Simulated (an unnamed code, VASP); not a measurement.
## Two plane-wave programs on LiCl

Contents of INCAR:

```
SYSTEM = LiCl
  PREC = Accurate
  ENCUT = 750
  EDIFF = 1E-6
  ISMEAR = 0
  SIGMA = 0.02
  LREAL = .False.
  LASPH = .True.
  NELM = 120
  ALGO = Normal
  ISIF = 2
  LWAVE = .False.
  LCHARG = .False.
  GGA = PE
  NBANDS = 12
  GGA_COMPAT = .False.
```

File KPOINTS:

```
Automatic mesh
0
Gamma
  8 8 8
  0 0 0
```

File POSCAR:

```
LiCl
1.0
    0.0000000000      2.5081557468      2.7389841468
    2.5081557468      0.0000000000      2.7389841468
    2.5081557468      2.5081557468      0.0000000000
Li Cl
1 1
Direct
    0.0058485004      0.0058485004     -0.0058485004
    0.4941514996      0.4941514996      0.5058485004
```

Input for the unnamed code:

```yaml
crystal:
  lattice:
    - [0.0, 2.5081557468, 2.7389841468]
    - [2.5081557468, 0.0, 2.7389841468]
    - [2.5081557468, 2.5081557468, 0.0]
  atoms:
    - { symbol: Li, position: [0.0058485004, 0.0058485004, -0.0058485004] }
    - { symbol: Cl, position: [0.4941514996, 0.4941514996, 0.5058485004] }
basis:
  ecutwfc: 420
kpoints:
  mp_grid: { grid: [8, 8, 8] }
hamiltonian:
  xc: pbe
scf:
  occupations: { method: gaussian, width: 0.02 }
output:
  forces: true
  stress: true
  eigenvalues: true
```

Alike in both runs: task single point; functional PBE; k mesh 8 × 8 × 8; occupations gaussian, width 0.02 eV; no spin polarisation.

```csv
,VASP,unnamed code
version,VASP 6.6.1,unnamed code
potentials or method,"VASP PAW PBE potentials, release 64 (Li_sv, Cl)","scalar-relativistic, plane waves, PAW"
plane-wave cutoff (eV),750,420
valence electrons in the cell,10,10
```

```tsv
	VASP	unnamed code	unnamed code less VASP
gap on the k mesh at the Fermi level (eV)	6.12	6.12	-0.006
least direct gap on the mesh (eV)	6.12	6.12	-0.006
pressure (GPa)	0.1	0.2	+0.08
traceless stress, the component that is largest in VASP (GPa)	-1.42	-1.43	-0.007
rms of the force components (eV/Å)	0.006	0.006	-0.0002
```

Atom by atom the forces differ by 0.000 eV/Å (rms over components). With one functional, cell and mesh, what is left measures potentials, basis and numerics.

How long it took:

- unnamed code: 4.6 s of wall time on 1 thread (processor not recorded), started by `dft run input.yaml --threads 1 --pin off --max-ram 1331MiB --backend cpu --events-out ev --progress --plain --runs-dir out`.

Each run was timed once on a shared host, so it is rough. A time includes anything else that the run computed. The unnamed code was a development build.
